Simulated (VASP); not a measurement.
Here is a VASP 6.6.1 calculation.

The input POSCAR:

```
ZnF2
1.0
    4.5866666296      0.0000000000      0.0000000000
    0.0000000000      4.5866666296      0.0000000000
    0.0000000000      0.0000000000      3.0905307061
Zn F
2 4
Direct
    0.0000000000      0.0000000000      0.0000000000
    0.5000000000      0.5000000000      0.5000000000
    0.3021420066      0.3021420066      0.0000000000
    0.1978579934      0.8021420066      0.5000000000
    0.6978579934      0.6978579934      0.0000000000
    0.8021420066      0.1978579934      0.5000000000
```

INCAR.step1

```
PREC = Accurate
ENCUT = 660
ISMEAR = 0
SIGMA = 0.02
LREAL = F
LASPH = T
NELM = 120
NBANDS = 35
GGA = PE
ALGO = Normal
EDIFF = 1E-5
LWAVE = T
LCHARG = F
GGA_COMPAT = F
```

Contents of INCAR.step2:

```
PREC = Accurate
ENCUT = 660
EDIFF = 1E-6
ISMEAR = 0
SIGMA = 0.02
LREAL = F
LASPH = T
NELM = 120
ALGO = Normal
ISIF = 2
LWAVE = F
LCHARG = F
METAGGA = R2SCAN
LMIXTAU = T
NBANDS = 35
ISTART = 1
GGA_COMPAT = F
```

File KPOINTS:

```
regular mesh
0
Gamma
  6 6 8
```

Potentials or basis: VASP PAW PBE potentials, release 64 (Zn, F).

Run with:

```bash
$ cat potpaw_PBE.64/Zn/POTCAR potpaw_PBE.64/F/POTCAR > POTCAR
$ cp INCAR.step1 INCAR
$ mpirun -np 1 vasp_std > vasp.out
$ cp INCAR.step2 INCAR
$ mpirun -np 1 vasp_std > vasp.out
```

Estimate the pressure.

9.0 GPa.

Predict the band gap on the k mesh.

4.27 eV.

Stress tensor (GPa, compression positive):
```
8.83 0.00 0.00
0.00 8.83 0.00
0.00 0.00 9.36
```

Caveat: the cell stands under pressure; the PAW data sets were made with another functional, which shifts forces and pressure a little. A k mesh can miss the band edges.

The r2SCAN single point behind this (6 atoms in its input) needed 9.9 min of wall time on one MPI rank of virtual AMD Turin. The host was shared with other jobs.
